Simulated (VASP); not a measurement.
# B3N (Pm-3m) in VASP: further runs

B3N is run at these levels: PBE; tasks: single point, relaxation of cell and atoms.

All numbers are computed with VASP 6.6.1; they aren't measurements. Logs are shortened: lines on timing, memory, paths and dates and some standing lists are left out, and cuts for length are marked.

## (1) The cell of the first run

Symmetry: Pm-3m, No. 221, cubic system. The conventional cell has a = 3.222 Å, b = 3.222 Å, c = 3.222 Å, α = 90.00°, β = 90.00°, γ = 90.00°. Within 2.1 Å of B (site symmetry 4/mmm) lie 2 N at 1.61 Å. N (site symmetry m-3m) has 6 B at 1.61 Å within 2.1 Å.

## (2) Single point, PBE

Contents of INCAR:

```
SYSTEM = B3N
PREC     = Accurate       ! precision mode
ENCUT    = 600            ! plane-wave cutoff, eV
EDIFF    = 1E-6           ! SCF threshold, eV
ISMEAR   = 0              ! smearing method
SIGMA    = 0.1            ! smearing width, eV
LREAL    = .FALSE.        ! projectors in reciprocal space
LASPH    = .TRUE.         ! aspherical terms in the spheres
NELM     = 120            ! most SCF steps
ALGO     = Normal         ! electronic algorithm
ISIF     = 2              ! what is computed and relaxed
LWAVE    = .FALSE.        ! write WAVECAR
LCHARG   = .FALSE.        ! write CHGCAR
GGA      = PE             ! functional
NBANDS   = 15             ! bands
GGA_COMPAT= .FALSE.
```

Contents of KPOINTS:

```
Automatic mesh
0
G
  6 6 6
  0 0 0
```

Contents of POSCAR:

```
B3N
1.0
    3.2218279402      0.0000000000      0.0000000000
    0.0000000000      3.2218279402      0.0000000000
    0.0000000000      0.0000000000      3.2218279402
B N
3 1
Direct
    0.5000000000      0.0000000000      0.0000000000
    0.0000000000      0.5000000000      0.0000000000
    0.0000000000      0.0000000000      0.5000000000
    0.0000000000      0.0000000000      0.0000000000
```

Potentials or basis: VASP PAW PBE potentials, release 64 (B, N).

On the command line:

```bash
$ cat potpaw_PBE.64/B/POTCAR potpaw_PBE.64/N/POTCAR > POTCAR
$ mpirun -np 1 vasp_std > vasp.out
```

OUTCAR:

```text
SYSTEM = B3N
   PREC = Accurate
   ENCUT = 600
   EDIFF = 1E-6
   ISMEAR = 0
   LREAL = .FALSE.
   LASPH = .TRUE.
   NELM = 120
   ISIF = 2
   GGA = PE

 ion  position               nearest neighbor table
   1  0.500  0.000  0.000-   4 1.61   4 1.61
   2  0.000  0.500  0.000-   4 1.61   4 1.61
   3  0.000  0.000  0.500-   4 1.61   4 1.61
   4  0.000  0.000  0.000-   1 1.61   2 1.61   3 1.61   3 1.61   2 1.61   1 1.61

  LATTYP: Found a simple cubic cell.
 ALAT       =     3.2218279402

  Lattice vectors:

 A1 = (   3.2218279402,   0.0000000000,   0.0000000000)
 A2 = (   0.0000000000,   3.2218279402,   0.0000000000)
 A3 = (   0.0000000000,   0.0000000000,   3.2218279402)

Analysis of symmetry for initial positions (statically):
=====================================================================
 Subroutine PRICEL returns:
 Original cell was already a primitive cell.

 Routine SETGRP: Setting up the symmetry group for a
 simple cubic supercell.

 Subroutine GETGRP returns: Found 48 space group operations
 (whereof 48 operations were pure point group operations)
 out of a pool of 48 trial point group operations.

The static configuration has the point symmetry O_h .

Analysis of symmetry for dynamics (positions and initial velocities):
=====================================================================
 Subroutine PRICEL returns:
 Original cell was already a primitive cell.

 Routine SETGRP: Setting up the symmetry group for a
 simple cubic supercell.

 Subroutine GETGRP returns: Found 48 space group operations
 (whereof 48 operations were pure point group operations)
 out of a pool of 48 trial point group operations.

The dynamic configuration has the point symmetry O_h .

 Subroutine INISYM returns: Found 48 space group operations
 (whereof 48 operations are pure point group operations),
 and found     1 'primitive' translations

----------------------------------------------------------------------------------------

                                     Primitive cell

  volume of cell :      33.4431

  direct lattice vectors                    reciprocal lattice vectors
     3.221827940  0.000000000  0.000000000     0.310382807  0.000000000  0.000000000
     0.000000000  3.221827940  0.000000000     0.000000000  0.310382807  0.000000000
     0.000000000  0.000000000  3.221827940     0.000000000  0.000000000  0.310382807

  length of vectors
     3.221827940  3.221827940  3.221827940     0.310382807  0.310382807  0.310382807

  position of ions in fractional coordinates (direct lattice)
     0.500000000  0.000000000  0.000000000
     0.000000000  0.500000000  0.000000000
     0.000000000  0.000000000  0.500000000
     0.000000000  0.000000000  0.000000000

  ion indices of the primitive-cell ions
   primitive index   ion index
                 1           1
                 2           2
                 3           3
                 4           4

----------------------------------------------------------------------------------------

 KPOINTS: Automatic mesh

Automatic generation of k-mesh.
 Grid dimensions read from file:
 generate k-points for:    6    6    6

 Generating k-lattice:

  Cartesian coordinates                     Fractional coordinates (reciprocal lattice)
     0.051730468  0.000000000  0.000000000     0.166666667  0.000000000  0.000000000
     0.000000000  0.051730468  0.000000000     0.000000000  0.166666667  0.000000000
     0.000000000  0.000000000  0.051730468     0.000000000  0.000000000  0.166666667

  Length of vectors
     0.051730468  0.051730468  0.051730468

  Shift w.r.t. Gamma in fractional coordinates (k-lattice)
     0.000000000  0.000000000  0.000000000

 Subroutine IBZKPT returns following result:
 ===========================================

 Found     20 irreducible k-points:

 Following reciprocal coordinates:
            Coordinates               Weight
  0.000000  0.000000  0.000000      1.000000
  0.166667  0.000000  0.000000      6.000000
  0.333333  0.000000  0.000000      6.000000
  0.500000  0.000000  0.000000      3.000000
  0.166667  0.166667  0.000000     12.000000
  0.333333  0.166667  0.000000     24.000000
[... 12 lines left out ...]
  0.500000  0.500000  0.333333      6.000000
  0.500000  0.500000  0.500000      1.000000
   k-points           NKPTS =     20   k-points in BZ     NKDIM =     20   number of bands    NBANDS=     15
   number of dos      NEDOS =    301   number of ions     NIONS =      4
   total plane-waves  NPLWV =  21952
   dimension x,y,z NGX =    28 NGY =   28 NGZ =   28
   dimension x,y,z NGXF=    56 NGYF=   56 NGZF=   56
   ions per type =               3   1
   NGX,Y,Z   is equivalent  to a cutoff of  14.45, 14.45, 14.45 a.u.
   NGXF,Y,Z  is equivalent  to a cutoff of  28.90, 28.90, 28.90 a.u.
 SYSTEM =  B3N
   PREC   = accura    normal or accurate (medium, high low for compatibility)
   ISTART =      0    job   : 0-new  1-cont  2-samecut
   ICHARG =      2    charge: 1-file 2-atom 10-const
   ISPIN  =      1    spin polarized calculation?
   LNONCOLLINEAR =      F non collinear calculations
   LSORBIT =      F    spin-orbit coupling
   LASPH  =      T    aspherical Exc in radial PAW
   ENCUT  =  600.0 eV  44.10 Ry    6.64 a.u.   6.43  6.43  6.43*2*pi/ulx,y,z
   NELM   =    120;   NELMIN=  2; NELMDL= -5     # of ELM steps
   EDIFF  = 0.1E-05   stopping-criterion for ELM
   LREAL  =      F    real-space projection
   EDIFFG = 0.1E-04   stopping-criterion for IOM
   NSW    =      0    number of steps for IOM
   IBRION =     -1    ionic relax: 0-MD 1-quasi-New 2-CG
   NFREE  =      0    steps in history (QN), initial steepest desc. (CG)
   ISIF   =      2    stress and relaxation
   ISYM   =      2    0-nonsym 1-usesym 2-fastsym
   POTIM  = 0.5000    time-step for ionic-motion
   TEBEG  =    0.0;   TEEND  =   0.0 temperature during run
   PSTRESS=    0.0 pullay stress
   NELECT =      14.0000    total number of electrons
   NUPDOWN=      -1.0000    fix difference up-down
   EMIN   =  10.00;   EMAX   =-10.00  energy-range for DOS
   EFERMI =   0.00;   METHOD = LEGACY
   ISMEAR =     0;   SIGMA  =   0.10  broadening in eV -4-tet -1-fermi 0-gaus
   EFERMI_NEDOS =   21; number of points for ismear=-14 and -15
   IALGO  =     38    algorithm
   IMIX   =      4    mixing-type and parameters
     AMIX     =   0.40;   BMIX     =  1.00
     AMIX_MAG =   1.60;   BMIX_MAG =  1.00
  volume/ion in A,a.u.               =       8.36        56.42
  Fermi-wavevector in a.u.,A,eV,Ry     =   1.224659  2.314270 20.405876  1.499790
  Thomas-Fermi vector in A             =   2.359725
   LORBIT       =      0    0 simple, 1 ext, 2 COOP (PROOUT), +10 PAW based schemes
   GGA     = PE    functional components
   LHFCALC =     F    Hartree Fock is set to
   AEXX    =    0.0000 exact exchange contribution
   IVDW    =     0    specifies the selected vdW correction
   LEPSILON=     F    determine dielectric tensor
   LRPA    =     F    only Hartree local field effects (RPA)
 non-spin polarized calculation
 Gauss-broadening in eV      SIGMA  =   0.10
  energy-cutoff  :      600.00
  volume of cell :       33.44
 maximum number of plane-waves:      1141
 NGX is ok and might be reduce to    28

 number of electron      14.0000002 magnetization

 Free energy of the ion-electron system (eV)
  ---------------------------------------------------
  ext. energy  EPLUGINS =         0.00000000
  ---------------------------------------------------
  free energy    TOTEN  =       -18.35165752 eV

  energy without entropy =      -18.33073904  energy(sigma->0) =      -18.34119828

 E-fermi :   6.7218     XC(G=0): -11.2759

 val. band max:        6.7158351688   @ k =   0.3333   0.3333   0.1667
 cond. band min:       6.7376869313   @ k =   0.5000   0.3333   0.1667
 fundamental gap:      0.0218517626
 Fermi energy:         6.7218209786

 k-point     1 :       0.0000    0.0000    0.0000
  band No.  band energies     occupation
      1     -15.5841      2.00000
      2      -4.7774      2.00000
      3      -4.7774      2.00000
      4      -4.7774      2.00000
      5       0.9812      2.00000
      6       4.8626      2.00000
      7       4.8626      2.00000
      8       9.4600      0.00000
      9       9.4600      0.00000
     10       9.4600      0.00000
     11      10.8242      0.00000
     12      10.8242      0.00000
     13      10.8242      0.00000
     14      19.7775      0.00000
     15      19.7775      0.00000

 k-point     2 :       0.1667    0.0000    0.0000
  band No.  band energies     occupation
      1     -15.4893      2.00000
      2      -5.5019      2.00000
      3      -4.6547      2.00000
      4      -4.6547      2.00000
      5       1.7097      2.00000
      6       5.0921      2.00000
      7       5.2122      2.00000
      8       8.8864      0.00000
      9       8.8864      0.00000
     10       9.5705      0.00000
     11      10.1509      0.00000
     12      10.4255      0.00000
     13      10.4255      0.00000
     14      20.0538      0.00000
     15      20.6325      0.00000
[... 293 lines left out ...]
      3      -5.4132      2.00000
      4      -4.8128      2.00000
      5       1.0641      2.00000
      6       2.2090      2.00000
      7       2.2090      2.00000
      8       9.1583      0.00000
      9      11.7010      0.00000
     10      11.7537      0.00000
     11      11.7537      0.00000
     12      12.2255      0.00000
     13      14.4243      0.00000
     14      14.9045      0.00000
     15      14.9045      0.00000

 k-point    20 :       0.5000    0.5000    0.5000
  band No.  band energies     occupation
      1     -14.6818      2.00000
      2      -5.1159      2.00000
      3      -5.1159      2.00000
      4      -5.1159      2.00000
      5       1.3074      2.00000
      6       1.3074      2.00000
      7       1.3074      2.00000
      8      10.7202      0.00000
      9      12.1140      0.00000
     10      12.1140      0.00000
     11      12.1140      0.00000
     12      12.2865      0.00000
     13      12.2865      0.00000
     14      15.6486      0.00000
     15      15.6486      0.00000

------------------------ aborting loop because EDIFF is reached ----------------------------------------

  FORCE on cell =-STRESS in cart. coord.  units (eV):
  Direction    XX          YY          ZZ          XY          YZ          ZX
  --------------------------------------------------------------------------------------
  -------------------------------------------------------------------------------------
  Total        1.7156050      1.7156050      1.7156050      0.0000000     -0.0000000      0.0000000
  in kB       82.1903572     82.1903572     82.1903572      0.0000000     -0.0000000      0.0000000
  external PRESSURE =      82.1903572 kB  Pullay stress =       0.0000000 kB

 VOLUME and BASIS-vectors are now :
 -----------------------------------------------------------------------------
  energy-cutoff  :      600.00
  volume of cell :       33.44
      direct lattice vectors                 reciprocal lattice vectors
     3.221827940  0.000000000  0.000000000     0.310382807  0.000000000  0.000000000
     0.000000000  3.221827940  0.000000000     0.000000000  0.310382807  0.000000000
     0.000000000  0.000000000  3.221827940     0.000000000  0.000000000  0.310382807

 POSITION                                       TOTAL-FORCE (eV/Angst)
 -----------------------------------------------------------------------------------
      1.61091      0.00000      0.00000         0.000000      0.000000      0.000000
      0.00000      1.61091      0.00000         0.000000      0.000000      0.000000
      0.00000      0.00000      1.61091         0.000000      0.000000      0.000000
      0.00000      0.00000      0.00000         0.000000      0.000000      0.000000
 -----------------------------------------------------------------------------------
    total drift:                               -0.000000     -0.000000     -0.000000

  FREE ENERGIE OF THE ION-ELECTRON SYSTEM (eV)
  ---------------------------------------------------
  free  energy   TOTEN  =       -18.3516575178 eV

  energy  without entropy=      -18.3307390421  energy(sigma->0) =      -18.34119828
```

It took 19 s on 1 thread of Intel Xeon 8481C, shared host; peak memory 0.15 GiB.

What came out:

| Quantity | Value |
| --- | --- |
| Free energy | -18.3517 eV |
| Pressure | 8.2 GPa |
| Band gap on the k mesh | zero (bands 7 and 8 overlap by 0.63 eV) |

Levels at points of the mesh, in eV from the Fermi level:
| k point | band 5 | band 6 | band 7 | band 8 | band 9 | band 10 |
| --- | --- | --- | --- | --- | --- | --- |
| (0.00, 0.00, 0.00) | -5.74 | -1.86 | -1.86 | 2.74 | 2.74 | 2.74 |
| (0.50, 0.00, 0.00) | -3.67 | -0.77 | -0.36 | 0.12 | 0.12 | 1.10 |
| (0.50, 0.50, 0.00) | -6.26 | -1.04 | 0.59 | 0.59 | 0.71 | 0.71 |
| (0.50, 0.50, 0.50) | -5.41 | -5.41 | -5.41 | 4.00 | 5.39 | 5.39 |

Caveat: the cell stands under pressure; semilocal functionals underestimate gaps, and a narrow one can read as zero.

## (3) Relaxation of cell and atoms, PBE

Contents of INCAR:

```
SYSTEM = B3N
  ALGO = Normal
  EDIFF = 1E-7
  EDIFFG = -0.04
  ENCUT = 600
  GGA = PE
  GGA_COMPAT = .False.
  IBRION = 2
  ISIF = 3
  ISMEAR = 0
  LASPH = .True.
  LCHARG = .False.
  LREAL = .False.
  LWAVE = .False.
  NELM = 120
  NELMIN = 4
  NSW = 90
  PREC = Accurate
  SIGMA = 0.1
```

Contents of KPOINTS:

```
k-points
0
Gamma
  6 6 6
  0 0 0
```

POSCAR is that of step 2.

Potentials or basis: VASP PAW PBE potentials, release 64 (B, N).

On the command line:

```bash
$ cat potpaw_PBE.64/B/POTCAR potpaw_PBE.64/N/POTCAR > POTCAR
$ mpirun -np 1 vasp_std > vasp.out
```

Wall time 15 s (1 thread of Intel Xeon (Emerald Rapids), shared host); peak memory 0.15 GiB.

Results (log left out):

- Free energy: -18.4078 eV
- Relaxed volume: 8.89 Å³/atom
- Relaxed cell: a = 3.288 Å, b = 3.288 Å, c = 3.288 Å, α = 90.00°, β = 90.00°, γ = 90.00°
- Space group after relaxing (to 0.1 Å): Pm-3m (No. 221)
- Energy gained by relaxing: 14.0 meV/atom
- Ionic steps: 2
- Pressure after relaxing: 0.1 GPa
- Band gap on the k mesh: zero (bands 7 and 8 overlap by 0.93 eV)

Step by step:
| step | energy change (eV) | largest force (eV/Å) | pressure (GPa) | volume (Å³) |
| --- | --- | --- | --- | --- |
| 1 | 0.0000 | 0.0000 | 8.22 | 33.44 |
| 2 | -0.0562 | 0.0000 | 0.12 | 35.56 |

Final structure:
```cif
data_structure
_symmetry_space_group_name_H-M 'P 1'
_symmetry_Int_Tables_number 1
_cell_length_a 3.2885
_cell_length_b 3.2885
_cell_length_c 3.2885
_cell_angle_alpha 90.000
_cell_angle_beta 90.000
_cell_angle_gamma 90.000
_cell_volume 35.56
loop_
_atom_site_label
_atom_site_type_symbol
_atom_site_fract_x
_atom_site_fract_y
_atom_site_fract_z
_atom_site_occupancy
B1 B 0.50000 0.00000 0.00000 1
B2 B 0.00000 0.50000 0.00000 1
B3 B 0.00000 0.00000 0.50000 1
N1 N 0.00000 0.00000 0.00000 1
```

Levels at points of the mesh, in eV from the Fermi level:
| k point | band 4 | band 5 | band 6 | band 7 | band 8 | band 9 | band 10 | band 11 |
| --- | --- | --- | --- | --- | --- | --- | --- | --- |
| (0.00, 0.00, 0.00) | -10.73 | -5.47 | -1.79 | -1.79 | 2.85 | 2.85 | 2.85 | 4.15 |
| (0.50, 0.00, 0.00) | -10.23 | -3.53 | -0.47 | -0.46 | 0.44 | 0.44 | 1.37 | 3.77 |
| (0.50, 0.50, 0.00) | -9.75 | -5.62 | -1.12 | 0.82 | 0.82 | 0.98 | 0.98 | 5.34 |
| (0.50, 0.50, 0.50) | -11.19 | -4.82 | -4.82 | -4.82 | 4.36 | 5.14 | 5.14 | 5.14 |

## (4) Relaxation of cell and atoms, PBE

This run uses another cell than the first one, of 8.89 Å³/atom.

Contents of INCAR:

```
SYSTEM = B3N
PREC = Accurate ; ENCUT = 600
EDIFF = 1E-7 ; ISMEAR = 0
SIGMA = 0.1 ; LREAL = .False.
LASPH = .True. ; NELM = 120
ALGO = Normal ; ISIF = 3
LWAVE = .False. ; LCHARG = .False.
GGA = PE ; IBRION = 2
NSW = 100 ; EDIFFG = -0.01
GGA_COMPAT = .False. ; NELMIN = 4
```

Contents of KPOINTS:

```
regular mesh
0
Gamma
  14 14 14
  0 0 0
```

Contents of POSCAR:

```
B3N
1.0
    3.2886024337      0.0000000000      0.0000000000
    0.0000000000      3.2886024337      0.0000000000
    0.0000000000      0.0000000000      3.2886024337
B N
3 1
Direct
    0.5000000000      0.0000000000      0.0000000000
    0.0000000000      0.5000000000      0.0000000000
    0.0000000000      0.0000000000      0.5000000000
    0.0000000000      0.0000000000      0.0000000000
```

On the command line:

```bash
$ cat potpaw_PBE.64/B/POTCAR potpaw_PBE.64/N/POTCAR > POTCAR
$ mpirun -np 1 vasp_std > vasp.out
```

Run time: 83 s. Hardware: 1 thread of Intel Xeon (Emerald Rapids), shared host; peak memory 0.19 GiB.

The run converged. Its results:

```yaml
Free_energy: -18.4267 eV
Relaxed_volume: 8.50 Å³/atom
Relaxed_cell: a = 3.239 Å, b = 3.239 Å, c = 3.239 Å, α = 90.00°, β = 90.00°, γ = 90.00°
Space_group_after_relaxing_to_0.1_Å: Pm-3m (No. 221)
Energy_gained_by_relaxing: 6.6 meV/atom
Ionic_steps: 3
Pressure_after_relaxing: 0.0 GPa
Band_gap_on_the_k_mesh: zero (bands 7 and 8 overlap by 1.22 eV)
```

Step by step:
| step | energy change (eV) | largest force (eV/Å) | pressure (GPa) | volume (Å³) |
| --- | --- | --- | --- | --- |
| 1 | 0.0000 | 0.0000 | -4.98 | 35.57 |
| 2 | -0.0258 | 0.0000 | -0.68 | 34.16 |
| 3 | -0.0262 | 0.0000 | -0.01 | 33.98 |

Final structure:
```
CELL_PARAMETERS angstrom
3.23909 0.00000 0.00000
0.00000 3.23909 0.00000
0.00000 0.00000 3.23909
ATOMIC_POSITIONS crystal
B 0.50000 0.00000 0.00000
B 0.00000 0.50000 0.00000
B 0.00000 0.00000 0.50000
N 0.00000 0.00000 0.00000
```

Levels at points of the mesh, in eV from the Fermi level:
| k point | band 3 | band 4 | band 5 | band 6 | band 7 | band 8 | band 9 | band 10 | band 11 |
| --- | --- | --- | --- | --- | --- | --- | --- | --- | --- |
| (0.00, 0.00, 0.00) | -11.12 | -11.12 | -5.46 | -1.66 | -1.66 | 2.96 | 2.96 | 2.96 | 4.29 |
| (0.50, 0.00, 0.00) | -10.60 | -10.60 | -3.44 | -0.48 | -0.21 | 0.40 | 0.40 | 1.37 | 3.92 |
| (0.50, 0.50, 0.00) | -12.45 | -10.10 | -5.89 | -0.88 | 0.85 | 0.85 | 0.96 | 0.96 | 5.49 |
| (0.50, 0.50, 0.50) | -11.49 | -11.49 | -5.06 | -5.06 | -5.06 | 4.33 | 5.51 | 5.51 | 5.51 |

## (5) Overview

```csv
task,cell,k mesh,gap on the mesh (eV),pressure (GPa),relaxed volume (Å³/atom)
single point,"a = 3.222 Å, 4 atoms",6 × 6 × 6,none,8.2,-
relaxation of cell and atoms,"relaxed from a = 3.222 Å, 4 atoms",6 × 6 × 6,none,0.1,8.89
relaxation of cell and atoms,"relaxed from a = 3.289 Å, 4 atoms",14 × 14 × 14,none,0.0,8.50
```

Alike in all rows: level PBE; potentials or basis VASP PAW PBE potentials, release 64 (B, N); no spin polarisation; cutoff (eV) 600; smearing gaussian 0.1 eV.

Caveats: the cell stands under pressure (at least some runs); semilocal functionals underestimate gaps, and a narrow one can read as zero (at least some runs).

Total energies depend on the potentials used, so only differences within one code and one set of settings carry meaning.

The gap in the log of VASP goes by the Fermi energy; the results here count the filled bands.